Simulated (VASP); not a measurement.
# Nb (P6_3/mmc) in VASP: further runs

Nb is run at these levels: PBE; tasks: single point.

Program: VASP 6.6.1. These are calculated values, not measurements. Logs are shortened: lines on timing, memory, paths and dates and some standing lists are left out, and cuts for length are marked.

## 1. The cell of the first run

Symmetry: P6_3/mmc, No. 194, hexagonal system. The conventional cell has a = 2.832 Å, b = 2.832 Å, c = 5.164 Å, α = 90.00°, β = 90.00°, γ = 120.00°. Within 3.7 Å of Nb (site symmetry -6m2) lie 12 Nb at 2.83 to 3.06 Å.

This isn't the form of Nb at room conditions, which is bcc.

## 2. Single point, PBE, collinear spin (17.93 Å³/atom)

INCAR reads:

```
SYSTEM = Nb
PREC = Accurate ; ENCUT = 520
EDIFF = 1E-6 ; ISMEAR = -1
SIGMA = 0.05 ; LREAL = .False.
LASPH = .True. ; NELM = 150
ALGO = Normal ; ISIF = 2
LWAVE = .False. ; LCHARG = .True.
ISPIN = 2 ; MAGMOM = 1 1
LORBIT = 11 ; LMAXMIX = 4
GGA = PE ; LELF = .True.
LVHAR = .True. ; NBANDS = 24
```

KPOINTS reads:

```
regular mesh
0
Gamma
  14 14 7
  0 0 0
```

POSCAR reads:

```
Nb
1.0
    2.8319312343      0.0000000000      0.0000000000
   -1.4159656172      2.4525243907      0.0000000000
    0.0000000000      0.0000000000      5.1644204596
Nb
2
Direct
    0.3333333333      0.6666666667      0.2500000000
    0.6666666667      0.3333333333      0.7500000000
```

Potentials or basis: VASP PAW PBE potentials, release 64 (Nb_sv).

Command:

```console
$ cat potpaw_PBE.64/Nb_sv/POTCAR > POTCAR
$ mpirun -np 1 vasp_std > vasp.out
```

OUTCAR:

```text
SYSTEM = Nb
   PREC = Accurate
   ENCUT = 520
   EDIFF = 1E-6
   ISMEAR = -1
   LREAL = .False.
   LASPH = .True.
   NELM = 150
   ISIF = 2
   ISPIN = 2
   LORBIT = 11
   GGA = PE

 ion  position               nearest neighbor table
   1  0.333  0.667  0.250-
   2  0.667  0.333  0.750-

  LATTYP: Found a hexagonal cell.
 ALAT       =     2.8319312343
 C/A-ratio  =     1.8236390761

  Lattice vectors:

 A1 = (   2.8319312343,   0.0000000000,   0.0000000000)
 A2 = (  -1.4159656172,   2.4525243907,   0.0000000000)
 A3 = (   0.0000000000,   0.0000000000,   5.1644204596)

Analysis of symmetry for initial positions (statically):
=====================================================================
 Subroutine PRICEL returns:
 Original cell was already a primitive cell.

 Routine SETGRP: Setting up the symmetry group for a
 hexagonal supercell.

 Subroutine GETGRP returns: Found 24 space group operations
 (whereof 12 operations were pure point group operations)
 out of a pool of 24 trial point group operations.

The static configuration has the point symmetry D_3d.
 The point group associated with its full space group is D_6h.

Analysis of symmetry for dynamics (positions and initial velocities):
=====================================================================
 Subroutine PRICEL returns:
 Original cell was already a primitive cell.

 Routine SETGRP: Setting up the symmetry group for a
 hexagonal supercell.

 Subroutine GETGRP returns: Found 24 space group operations
 (whereof 12 operations were pure point group operations)
 out of a pool of 24 trial point group operations.

The dynamic configuration has the point symmetry D_3d.
 The point group associated with its full space group is D_6h.

Analysis of structural, dynamic, and magnetic symmetry:
=====================================================================
 Subroutine PRICEL returns:
 Original cell was already a primitive cell.

 Routine SETGRP: Setting up the symmetry group for a
 hexagonal supercell.

 Subroutine GETGRP returns: Found 24 space group operations
 (whereof 12 operations were pure point group operations)
 out of a pool of 24 trial point group operations.

The overall configuration has the point symmetry D_3d.
 The point group associated with its full space group is D_6h.

 Subroutine INISYM returns: Found 24 space group operations
 (whereof 12 operations are pure point group operations),
 and found     1 'primitive' translations

----------------------------------------------------------------------------------------

                                     Primitive cell

  volume of cell :      35.8689

  direct lattice vectors                    reciprocal lattice vectors
     2.831931234  0.000000000  0.000000000     0.353115919  0.203871571  0.000000000
    -1.415965617  2.452524391  0.000000000     0.000000000  0.407743142  0.000000000
     0.000000000  0.000000000  5.164420460     0.000000000  0.000000000  0.193632569

  length of vectors
     2.831931234  2.831931234  5.164420460     0.407743142  0.407743142  0.193632569

  position of ions in fractional coordinates (direct lattice)
     0.333333333  0.666666667  0.250000000
     0.666666667  0.333333333  0.750000000

  ion indices of the primitive-cell ions
   primitive index   ion index
                 1           1
                 2           2

----------------------------------------------------------------------------------------

 KPOINTS: regular mesh

Automatic generation of k-mesh.
 Grid dimensions read from file:
 generate k-points for:   14   14    7

 Generating k-lattice:

  Cartesian coordinates                     Fractional coordinates (reciprocal lattice)
     0.025222566  0.014562255  0.000000000     0.071428571  0.000000000  0.000000000
     0.000000000  0.029124510  0.000000000     0.000000000  0.071428571  0.000000000
     0.000000000  0.000000000  0.027661796     0.000000000  0.000000000  0.142857143

  Length of vectors
     0.029124510  0.029124510  0.027661796

  Shift w.r.t. Gamma in fractional coordinates (k-lattice)
     0.000000000  0.000000000  0.000000000

 Subroutine IBZKPT returns following result:
 ===========================================

 Found     96 irreducible k-points:

 Following reciprocal coordinates:
            Coordinates               Weight
  0.000000  0.000000  0.000000      1.000000
  0.071429  0.000000  0.000000      6.000000
  0.142857 -0.000000  0.000000      6.000000
  0.214286 -0.000000  0.000000      6.000000
  0.285714 -0.000000  0.000000      6.000000
  0.357143 -0.000000  0.000000      6.000000
[... 16 lines left out ...]
  0.285714  0.285714  0.000000      6.000000
  0.357143  0.285714  0.000000      6.000000
 [... further k-points ...]
   k-points           NKPTS =     96   k-points in BZ     NKDIM =     96   number of bands    NBANDS=     24
   number of dos      NEDOS =    301   number of ions     NIONS =      2
   total plane-waves  NPLWV =  23040
   dimension x,y,z NGX =    24 NGY =   24 NGZ =   40
   dimension x,y,z NGXF=    48 NGYF=   48 NGZF=   80
   ions per type =               2
   NGX,Y,Z   is equivalent  to a cutoff of  14.09, 14.09, 12.88 a.u.
   NGXF,Y,Z  is equivalent  to a cutoff of  28.18, 28.18, 25.75 a.u.
 SYSTEM =  Nb
   PREC   = accura    normal or accurate (medium, high low for compatibility)
   ISTART =      0    job   : 0-new  1-cont  2-samecut
   ICHARG =      2    charge: 1-file 2-atom 10-const
   ISPIN  =      2    spin polarized calculation?
   LNONCOLLINEAR =      F non collinear calculations
   LSORBIT =      F    spin-orbit coupling
   LASPH  =      T    aspherical Exc in radial PAW
   ENCUT  =  520.0 eV  38.22 Ry    6.18 a.u.   5.27  5.27  9.60*2*pi/ulx,y,z
   NELM   =    150;   NELMIN=  2; NELMDL= -5     # of ELM steps
   EDIFF  = 0.1E-05   stopping-criterion for ELM
   LREAL  =      F    real-space projection
   EDIFFG = 0.1E-04   stopping-criterion for IOM
   NSW    =      0    number of steps for IOM
   IBRION =     -1    ionic relax: 0-MD 1-quasi-New 2-CG
   NFREE  =      0    steps in history (QN), initial steepest desc. (CG)
   ISIF   =      2    stress and relaxation
   ISYM   =      2    0-nonsym 1-usesym 2-fastsym
   POTIM  = 0.5000    time-step for ionic-motion
   TEBEG  =    0.0;   TEEND  =   0.0 temperature during run
   PSTRESS=    0.0 pullay stress
   NELECT =      26.0000    total number of electrons
   NUPDOWN=      -1.0000    fix difference up-down
   EMIN   =  10.00;   EMAX   =-10.00  energy-range for DOS
   EFERMI =   0.00;   METHOD = LEGACY
   ISMEAR =    -1;   SIGMA  =   0.05  broadening in eV -4-tet -1-fermi 0-gaus
   EFERMI_NEDOS =   21; number of points for ismear=-14 and -15
   IALGO  =     38    algorithm
   IMIX   =      4    mixing-type and parameters
     AMIX     =   0.40;   BMIX     =  1.00
     AMIX_MAG =   1.60;   BMIX_MAG =  1.00
  volume/ion in A,a.u.               =      17.93       121.03
  Fermi-wavevector in a.u.,A,eV,Ry     =   1.470596  2.779024 29.424678  2.162653
  Thomas-Fermi vector in A             =   2.585834
   LORBIT       =     11    0 simple, 1 ext, 2 COOP (PROOUT), +10 PAW based schemes
   GGA     = PE    functional components
   LHFCALC =     F    Hartree Fock is set to
   AEXX    =    0.0000 exact exchange contribution
   IVDW    =     0    specifies the selected vdW correction
   LEPSILON=     F    determine dielectric tensor
   LRPA    =     F    only Hartree local field effects (RPA)
 spin polarized calculation
  energy-cutoff  :      520.00
  volume of cell :       35.87
 maximum number of plane-waves:       984
 NGX is ok and might be reduce to    24

 number of electron      25.9999998 magnetization      -0.0028130

 number of electron      25.9999998 magnetization       0.0002374

 Free energy of the ion-electron system (eV)
  ---------------------------------------------------
  ext. energy  EPLUGINS =         0.00000000
  ---------------------------------------------------
  free energy    TOTEN  =       -19.82664894 eV

  energy without entropy =      -19.80397325  energy(sigma->0) =      -19.81531109

 E-fermi :  11.6066     XC(G=0): -12.5060

 val. band max:       11.5991256359   @ k =   0.0714   0.0714   0.0000
 cond. band min:      11.6121364585   @ k =   0.2857   0.0714   0.2857
 fundamental gap:      0.0130108226
 Fermi energy:        11.6065646364

 spin component 1

 k-point     1 :       0.0000    0.0000    0.0000
  band No.  band energies     occupation
      1     -43.1023      1.00000
      2     -42.9549      1.00000
      3     -19.6452      1.00000
      4     -18.5888      1.00000
      5     -18.3572      1.00000
      6     -18.3572      1.00000
[... 16 lines left out ...]
     23      24.2433      0.00000
     24      26.0988      0.00000

 k-point     2 :       0.0714    0.0000    0.0000
  band No.  band energies     occupation
      1     -43.0894      1.00000
      2     -42.9451      1.00000
      3     -19.6227      1.00000
      4     -18.5895      1.00000
      5     -18.4333      1.00000
      6     -18.3772      1.00000
[... 16 lines left out ...]
     23      24.6548      0.00000
     24      26.5327      0.00000

 k-point     3 :       0.1429   -0.0000    0.0000
  band No.  band energies     occupation
      1     -43.0527      1.00000
      2     -42.9178      1.00000
      3     -19.5576      1.00000
      4     -18.6444      1.00000
      5     -18.5930      1.00000
      6     -18.5506      1.00000
[... 16 lines left out ...]
     23      25.8569      0.00000
     24      27.7165      0.00000
[... 514 lines left out ...]
 k-point    23 :       0.2857    0.2857    0.0000
  band No.  band energies     occupation
      1     -42.7868      1.00000
      2     -42.7596      1.00000
      3     -19.5310      1.00000
      4     -19.4359      1.00000
      5     -19.1510      1.00000
      6     -19.0300      1.00000
[... 16 lines left out ...]
     23      24.6343      0.00000
     24      26.3515      0.00000

 k-point    24 :       0.3571    0.2857    0.0000
  band No.  band energies     occupation
      1     -42.7718      1.00000
      2     -42.7598      1.00000
      3     -19.5035      1.00000
      4     -19.3737      1.00000
      5     -19.2634      1.00000
      6     -19.1200      1.00000
[... 16 lines left out ...]
     23      25.7521      0.00000
     24      26.5171      0.00000

 [... further k-points ...]

 spin component 2

 k-point     1 :       0.0000    0.0000    0.0000
  band No.  band energies     occupation
      1     -43.1023      1.00000
      2     -42.9548      1.00000
      3     -19.6452      1.00000
      4     -18.5888      1.00000
      5     -18.3572      1.00000
      6     -18.3572      1.00000
[... 16 lines left out ...]
     23      24.2434      0.00000
     24      26.0989      0.00000

 k-point     2 :       0.0714    0.0000    0.0000
  band No.  band energies     occupation
      1     -43.0893      1.00000
      2     -42.9451      1.00000
      3     -19.6226      1.00000
      4     -18.5895      1.00000
      5     -18.4333      1.00000
      6     -18.3772      1.00000
[... 16 lines left out ...]
     23      24.6549      0.00000
     24      26.5328      0.00000

 k-point     3 :       0.1429   -0.0000    0.0000
  band No.  band energies     occupation
      1     -43.0527      1.00000
      2     -42.9178      1.00000
      3     -19.5576      1.00000
      4     -18.6444      1.00000
      5     -18.5929      1.00000
      6     -18.5506      1.00000
[... 16 lines left out ...]
     23      25.8570      0.00000
     24      27.7166      0.00000
[... 514 lines left out ...]
 k-point    23 :       0.2857    0.2857    0.0000
  band No.  band energies     occupation
      1     -42.7868      1.00000
      2     -42.7596      1.00000
      3     -19.5310      1.00000
      4     -19.4359      1.00000
      5     -19.1510      1.00000
      6     -19.0300      1.00000
[... 16 lines left out ...]
     23      24.6344      0.00000
     24      26.3516      0.00000

 k-point    24 :       0.3571    0.2857    0.0000
  band No.  band energies     occupation
      1     -42.7717      1.00000
      2     -42.7598      1.00000
      3     -19.5034      1.00000
      4     -19.3736      1.00000
      5     -19.2633      1.00000
      6     -19.1199      1.00000
[... 16 lines left out ...]
     23      25.7523      0.00000
     24      26.5169      0.00000

 [... further k-points ...]

------------------------ aborting loop because EDIFF is reached ----------------------------------------

  FORCE on cell =-STRESS in cart. coord.  units (eV):
  Direction    XX          YY          ZZ          XY          YZ          ZX
  --------------------------------------------------------------------------------------
  -------------------------------------------------------------------------------------
  Total        1.4663205      1.4663205      1.4960046     -0.0000000      0.0000000      0.0000000
  in kB       65.4970660     65.4970660     66.8229870     -0.0000000      0.0000000      0.0000000
  external PRESSURE =      65.9390397 kB  Pullay stress =       0.0000000 kB

 VOLUME and BASIS-vectors are now :
 -----------------------------------------------------------------------------
  energy-cutoff  :      520.00
  volume of cell :       35.87
      direct lattice vectors                 reciprocal lattice vectors
     2.831931234  0.000000000  0.000000000     0.353115919  0.203871571  0.000000000
    -1.415965617  2.452524391  0.000000000     0.000000000  0.407743142  0.000000000
     0.000000000  0.000000000  5.164420460     0.000000000  0.000000000  0.193632569

 POSITION                                       TOTAL-FORCE (eV/Angst)
 -----------------------------------------------------------------------------------
     -0.00000      1.63502      1.29111        -0.000000      0.000000      0.000000
      1.41597      0.81751      3.87332         0.000000     -0.000000      0.000000
 -----------------------------------------------------------------------------------
    total drift:                               -0.000000      0.000000     -0.000000

  FREE ENERGIE OF THE ION-ELECTRON SYSTEM (eV)
  ---------------------------------------------------
  free  energy   TOTEN  =       -19.8266489390 eV

  energy  without entropy=      -19.8039732496  energy(sigma->0) =      -19.81531109

 total charge

# of ion       s       p       d       tot
------------------------------------------
    1        2.230   5.998   2.521  10.750
    2        2.230   5.998   2.521  10.750
--------------------------------------------------
tot          4.461  11.997   5.043  21.500

 magnetization (x)

# of ion       s       p       d       tot
------------------------------------------
    1        0.000   0.000   0.000   0.000
    2        0.000   0.000   0.000   0.000
--------------------------------------------------
tot          0.000   0.000   0.000   0.000
```

It took 2 min on 1 thread of Intel Xeon Platinum 8488C (Sapphire Rapids), shared host; peak memory 0.25 GiB.

Results:

* Free energy: -19.8266 eV
* Pressure: 6.6 GPa
* Band gap on the k mesh: zero (filled and empty bands overlap)
* Net moment: 0.00 μB per cell
* Valence electrons inside the program's atomic spheres: Nb 10.75

Stress tensor (GPa, compression positive):
```
6.55 0.00 0.00
0.00 6.55 0.00
0.00 0.00 6.68
```

Levels at points of the mesh, in eV from the Fermi level:
Spin up:
```tsv
k point	band 9	band 10	band 11	band 12	band 13	band 14	band 15	band 16	band 17	band 18
(0.00, 0.00, 0.00)	-6.30	-4.01	-1.03	0.31	0.31	0.56	0.77	0.77	2.66	2.66
(0.50, 0.00, 0.00)	-3.81	-3.43	-3.42	-0.55	0.34	0.40	0.72	4.66	5.73	5.95
```
Spin down:
```csv
k point,band 9,band 10,band 11,band 12,band 13,band 14,band 15,band 16,band 17,band 18
"(0.00, 0.00, 0.00)",-6.30,-4.01,-1.03,0.31,0.31,0.56,0.77,0.77,2.66,2.66
"(0.50, 0.00, 0.00)",-3.81,-3.43,-3.42,-0.55,0.34,0.40,0.72,4.66,5.73,5.95
```

Caveat: the cell stands under pressure.

## 3. Single point, PBE, collinear spin (19.43 Å³/atom)

This run uses another cell than the first one, of 19.43 Å³/atom.

INCAR reads:

```
PREC     = Accurate       # precision mode
ENCUT    = 520            # plane-wave cutoff, eV
EDIFF    = 1E-7           # SCF threshold, eV
ISMEAR   = -1             # smearing method
SIGMA    = 0.05           # smearing width, eV
LREAL    = False          # projectors in reciprocal space
LASPH    = True           # aspherical terms in the spheres
NELM     = 150            # most SCF steps
ALGO     = Normal         # electronic algorithm
ISIF     = 2              # what is computed and relaxed
LWAVE    = False          # write WAVECAR
LCHARG   = True           # write CHGCAR
ISPIN    = 2              # spin polarisation
MAGMOM   = 1 1            # initial moments
LORBIT   = 11             # projections on sites
LMAXMIX  = 4              # l up to which the mixer works
GGA      = PE             # functional
LELF     = True           # ELF
LVHAR    = True         
NBANDS   = 24             # bands
```

KPOINTS reads:

```
Automatic mesh
0
Gamma
  14 14 7
```

POSCAR reads:

```
Nb
1.0
    2.9085067246      0.0000000000      0.0000000000
   -1.4542533623      2.5188407106      0.0000000000
    0.0000000000      0.0000000000      5.3040665160
Nb
2
Direct
    0.3333333333      0.6666666667      0.2500000000
    0.6666666667      0.3333333333      0.7500000000
```

Potentials or basis: VASP PAW PBE potentials, release 64 (Nb_sv).

Command:

```console
$ cat potpaw_PBE.64/Nb_sv/POTCAR > POTCAR
$ mpirun -np 1 vasp_std > vasp.out
```

Run time: 2.6 min. Hardware: 1 thread of Intel Xeon Platinum 8488C (Sapphire Rapids), shared host; peak memory 0.26 GiB.

The run converged. Its results:

```
Free energy                                           : -19.8238 eV
Pressure                                              : -6.3 GPa
Band gap on the k mesh                                : zero (filled and empty bands overlap)
Net moment                                            : 0.00 μB per cell
Valence electrons inside the program's atomic spheres : Nb 10.63
```

Stress tensor (GPa, compression positive):
```
-6.59  0.00  0.00
 0.00 -6.59  0.00
 0.00  0.00 -5.71
```

Levels at points of the mesh, in eV from the Fermi level:
Spin up:
| k point | band 11 | band 12 | band 13 | band 14 | band 15 | band 16 |
| --- | --- | --- | --- | --- | --- | --- |
| (0.00, 0.00, 0.00) | -0.88 | 0.34 | 0.34 | 0.35 | 0.76 | 0.76 |
| (0.50, 0.00, 0.00) | -3.04 | -0.47 | 0.19 | 0.36 | 0.73 | 4.22 |
Spin down:
```csv
k point,band 11,band 12,band 13,band 14,band 15,band 16
"(0.00, 0.00, 0.00)",-0.88,0.34,0.34,0.35,0.76,0.76
"(0.50, 0.00, 0.00)",-3.04,-0.47,0.19,0.36,0.73,4.22
```

Caveat: the cell stands under tension.

[end of part 1 of 2]
